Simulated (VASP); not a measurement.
Write the native input for VASP 6.6.1 that does the following.

* Task: single point
* Functional: PBEsol
* Potentials or basis: VASP PAW PBE potentials, release 64 (Zn, Mg, O)
* Cutoff: 520 eV
* k mesh: 1 × 1 × 1, shifted
* Occupations: fermi-dirac, width 0.05 eV
* Spin: no spin polarisation
* Dipole correction: no
* Further INCAR settings: LREAL = Auto; ALGO = Normal; EDIFF = 1e-06; NBANDS = 916

The structure of Mg5Zn43O48 lies in POSCAR:

```
Mg5Zn43O48
1.0
   12.9219707317      0.0000000000      0.0000000000
    0.0000000000     16.8115890890      0.0000000000
    0.0000000000      0.0000000000     10.4190316769
Zn Mg O
86 10 96
Direct
    0.1248550000      0.0550240000      0.2490310000
    0.1250060000      0.0561320000      0.7494270000
    0.0008070000      0.2216230000      0.2482870000
    0.9997920000      0.2224700000      0.7488350000
    0.3748480000      0.0551910000      0.2492770000
    0.3750810000      0.0556150000      0.7484630000
    0.2484200000      0.2210800000      0.2490030000
    0.2505620000      0.2224610000      0.7493440000
    0.1249720000      0.3889270000      0.7503490000
    0.9994960000      0.5552290000      0.2487460000
    0.9997570000      0.5556100000      0.7487010000
    0.6247220000      0.0569200000      0.2489310000
    0.6247500000      0.0552280000      0.7495770000
    0.4995140000      0.2217880000      0.2500840000
    0.4999060000      0.2227320000      0.7497530000
    0.3750150000      0.3893500000      0.2490030000
    0.3749730000      0.3884140000      0.7490940000
    0.2497680000      0.5560060000      0.2482930000
    0.2500560000      0.5554440000      0.7485870000
    0.1249470000      0.7222140000      0.2485190000
    0.1250420000      0.7220380000      0.7488780000
    0.9993910000      0.8890710000      0.2495740000
    0.9998320000      0.8881540000      0.7497910000
    0.8747050000      0.0561610000      0.7508720000
    0.7506670000      0.2219300000      0.2489330000
    0.7492330000      0.2225930000      0.7494930000
    0.6245040000      0.3892210000      0.2496650000
    0.6248820000      0.3884690000      0.7488670000
    0.5004140000      0.5555020000      0.7512320000
    0.3741450000      0.7223520000      0.2488000000
    0.3754720000      0.7220770000      0.7482850000
    0.2489700000      0.8891450000      0.2494980000
    0.2510400000      0.8884340000      0.7490020000
    0.8746870000      0.3891670000      0.2488490000
    0.8747050000      0.3889370000      0.7487510000
    0.7505560000      0.5557280000      0.2494870000
    0.7494230000      0.5555830000      0.7494700000
    0.6247860000      0.7224490000      0.2503400000
    0.6254250000      0.7218740000      0.7496410000
    0.4992470000      0.8886250000      0.2494250000
    0.5005740000      0.8889580000      0.7491500000
    0.8759940000      0.7218910000      0.2492100000
    0.8742500000      0.7223320000      0.7494240000
    0.7516330000      0.8895150000      0.2503080000
    0.7480070000      0.8881430000      0.7499960000
    0.9995230000      0.1107200000      0.4996800000
    0.0004590000      0.1116070000      0.9988480000
    0.2490970000      0.1107490000      0.4986410000
    0.2496870000      0.1110170000      0.9984320000
    0.1245120000      0.2776390000      0.4994030000
    0.1250050000      0.2772580000      0.9990700000
    0.0006360000      0.4438240000      0.4996340000
    0.9991100000      0.4447460000      0.9992030000
    0.4999940000      0.1121080000      0.4983490000
    0.4996400000      0.1109470000      0.9986960000
    0.3748510000      0.2775540000      0.0005910000
    0.2496100000      0.4444130000      0.4990490000
    0.2506190000      0.4447250000      0.9993590000
    0.1249850000      0.6110470000      0.4987790000
    0.1247360000      0.6110460000      0.9987730000
    0.0003690000      0.7771820000      0.4986710000
    0.0000420000      0.7778440000      0.9982310000
    0.7507490000      0.1114660000      0.4993100000
    0.7497050000      0.1115250000      0.9990830000
    0.6247610000      0.2776790000      0.0005080000
    0.4991530000      0.4454250000      0.4986080000
    0.4999650000      0.4434270000      0.9990230000
    0.3751960000      0.6103220000      0.4989790000
    0.3741080000      0.6113820000      0.9989510000
    0.2502440000      0.7775110000      0.4988720000
    0.2506010000      0.7776670000      0.9983860000
    0.1245770000      0.9440200000      0.5005310000
    0.8754920000      0.2774710000      0.4985830000
    0.8748830000      0.2779120000      0.9991020000
    0.7501470000      0.4448760000      0.4983220000
    0.7497050000      0.4443360000      0.9991240000
    0.6255570000      0.6111510000      0.0009710000
    0.5001180000      0.7777730000      0.4979740000
    0.4999710000      0.7775770000      0.9991240000
    0.3747090000      0.9440600000      0.4986510000
    0.3752850000      0.9440290000      0.9986950000
    0.8757540000      0.6105480000      0.4985900000
    0.8748800000      0.6111650000      0.9987850000
    0.7491540000      0.7775280000      0.0004560000
    0.6244710000      0.9441370000      0.0007650000
    0.8746790000      0.9446850000      0.5011200000
    0.1249760000      0.3888720000      0.2480110000
    0.8750620000      0.0552370000      0.2489860000
    0.4987650000      0.5552540000      0.2474070000
    0.3737890000      0.2774170000      0.4976090000
    0.6256650000      0.2776940000      0.4976290000
    0.1256450000      0.9438490000      0.9976240000
    0.6239300000      0.6108960000      0.4989140000
    0.7509200000      0.7782230000      0.4973670000
    0.6248490000      0.9456470000      0.4973630000
    0.8740840000      0.9430850000      0.9973820000
    0.9999790000      0.1108210000      0.1888360000
    0.9996830000      0.1112490000      0.6892260000
    0.2498820000      0.1104440000      0.1883620000
    0.2499730000      0.1113420000      0.6885870000
    0.1249190000      0.2778960000      0.1885160000
    0.1250810000      0.2779790000      0.6892510000
    0.9998070000      0.4444240000      0.1887310000
    0.0000900000      0.4443950000      0.6891950000
    0.4992680000      0.1112180000      0.1883750000
    0.5000750000      0.1114730000      0.6888290000
    0.3740940000      0.2776260000      0.1905180000
    0.3750070000      0.2777990000      0.6873870000
    0.2499300000      0.4448170000      0.1888870000
    0.2498420000      0.4442980000      0.6889360000
    0.1244000000      0.6111650000      0.1884690000
    0.1249610000      0.6110390000      0.6884900000
    0.0001640000      0.7779900000      0.1884150000
    0.9998280000      0.7774100000      0.6886190000
    0.7503340000      0.1111740000      0.1887870000
    0.7497980000      0.1113160000      0.6893780000
    0.6249350000      0.2777720000      0.1904720000
    0.6247560000      0.2778240000      0.6874020000
    0.4998290000      0.4442700000      0.1884500000
    0.4998500000      0.4446570000      0.6890590000
    0.3743880000      0.6115770000      0.1883820000
    0.3754260000      0.6108230000      0.6888910000
    0.2496840000      0.7781380000      0.1883330000
    0.2501330000      0.7775060000      0.6885040000
    0.1244710000      0.9442690000      0.1874570000
    0.1251340000      0.9443950000      0.6904940000
    0.8754710000      0.2779130000      0.1888020000
    0.8746680000      0.2778550000      0.6886200000
    0.7496230000      0.4446240000      0.1888480000
    0.7497680000      0.4445640000      0.6885890000
    0.6246930000      0.6111350000      0.1907650000
    0.6246370000      0.6109850000      0.6885120000
    0.4997780000      0.7776990000      0.1888290000
    0.5004260000      0.7778300000      0.6885290000
    0.3745260000      0.9442670000      0.1886490000
    0.3753800000      0.9444890000      0.6885110000
    0.8750710000      0.6111610000      0.1883990000
    0.8746450000      0.6111630000      0.6888090000
    0.7502430000      0.7779910000      0.1906190000
    0.7497970000      0.7776490000      0.6873240000
    0.6250000000      0.9447960000      0.1909740000
    0.6247240000      0.9447260000      0.6871520000
    0.8752560000      0.9447640000      0.1870270000
    0.8742840000      0.9444590000      0.6914690000
    0.1244060000      0.0547860000      0.4389490000
    0.1248760000      0.0552300000      0.9389590000
    0.0000810000      0.2217070000      0.4384960000
    0.9997600000      0.2223690000      0.9384900000
    0.3749420000      0.0554570000      0.4390630000
    0.3748150000      0.0552130000      0.9383870000
    0.2489950000      0.2216490000      0.4386660000
    0.2502290000      0.2220800000      0.9389250000
    0.1250940000      0.3884510000      0.4376380000
    0.1248940000      0.3888950000      0.9403440000
    0.0004230000      0.5548840000      0.4386260000
    0.9997490000      0.5555820000      0.9384010000
    0.6250270000      0.0566020000      0.4387110000
    0.6248640000      0.0551660000      0.9393390000
    0.4997430000      0.2229380000      0.4393570000
    0.4998580000      0.2222360000      0.9394600000
    0.3746590000      0.3887580000      0.4389840000
    0.3747970000      0.3883230000      0.9387920000
    0.2497660000      0.5554000000      0.4384210000
    0.2497090000      0.5554680000      0.9382810000
    0.1253490000      0.7219780000      0.4382650000
    0.1251680000      0.7220320000      0.9386170000
    0.9995100000      0.8886790000      0.4395920000
    0.0000960000      0.8887370000      0.9391660000
    0.8749790000      0.0551770000      0.4385160000
    0.8749310000      0.0551120000      0.9408080000
    0.7506380000      0.2222000000      0.4386160000
    0.7496530000      0.2224400000      0.9391220000
    0.6246840000      0.3891740000      0.4393860000
    0.6250720000      0.3884020000      0.9386530000
    0.4998270000      0.5556420000      0.4367630000
    0.5000120000      0.5552660000      0.9411420000
    0.3750550000      0.7217530000      0.4387310000
    0.3752710000      0.7220220000      0.9380690000
    0.2494650000      0.8886650000      0.4390870000
    0.2506200000      0.8884840000      0.9384740000
    0.8751250000      0.3887470000      0.4388200000
    0.8746350000      0.3888450000      0.9385260000
    0.7498240000      0.5558660000      0.4392060000
    0.7498240000      0.5554050000      0.9391520000
    0.6255940000      0.7220710000      0.4399030000
    0.6248780000      0.7217140000      0.9392990000
    0.5000210000      0.8889400000      0.4389490000
    0.5002050000      0.8885750000      0.9388840000
    0.8754670000      0.7216480000      0.4387570000
    0.8744720000      0.7222740000      0.9391730000
    0.7499060000      0.8893650000      0.4398410000
    0.7485800000      0.8881600000      0.9393800000
```

These files were run (other wordings do the same):

INCAR

```
SYSTEM = Mg5Zn43O48
  PREC = Accurate
  ENCUT = 520
  EDIFF = 1E-6
  ISMEAR = -1
  SIGMA = 0.05
  LREAL = Auto
  LASPH = .True.
  NELM = 100
  ALGO = Normal
  ISIF = 2
  LWAVE = .False.
  LCHARG = .False.
  GGA = PS
  NBANDS = 916
  NCORE = 2
```

KPOINTS

```
Automatic mesh
0
Gamma
  1 1 1
  0.5 0.5 0.5
```

Potentials or basis: VASP PAW PBE potentials, release 64 (Zn, Mg, O).

The run is started by

```bash
$ cat potpaw_PBE.64/Zn/POTCAR potpaw_PBE.64/Mg/POTCAR potpaw_PBE.64/O/POTCAR > POTCAR
$ mpirun -np 8 vasp_std > vasp.out
```

Results of the run:

| Quantity | Value |
| --- | --- |
| Pressure | 0.8 GPa |
| Largest force | 0.082 eV/Å |
| Band gap on the k mesh | 2.83 eV |

Caveat: the k points lie up to 0.60 Å⁻¹ apart; the PAW data sets were made with another functional, which shifts forces and pressure a little; a shifted mesh leaves out Γ, where band edges can lie.

Run time: 26 min on 8 MPI ranks on Intel(R) Xeon(R) Platinum 8259CL CPU @ 2.50GHz (Skylake/Cascade Lake), with other jobs on the host, peak memory 0.61 GiB a rank.
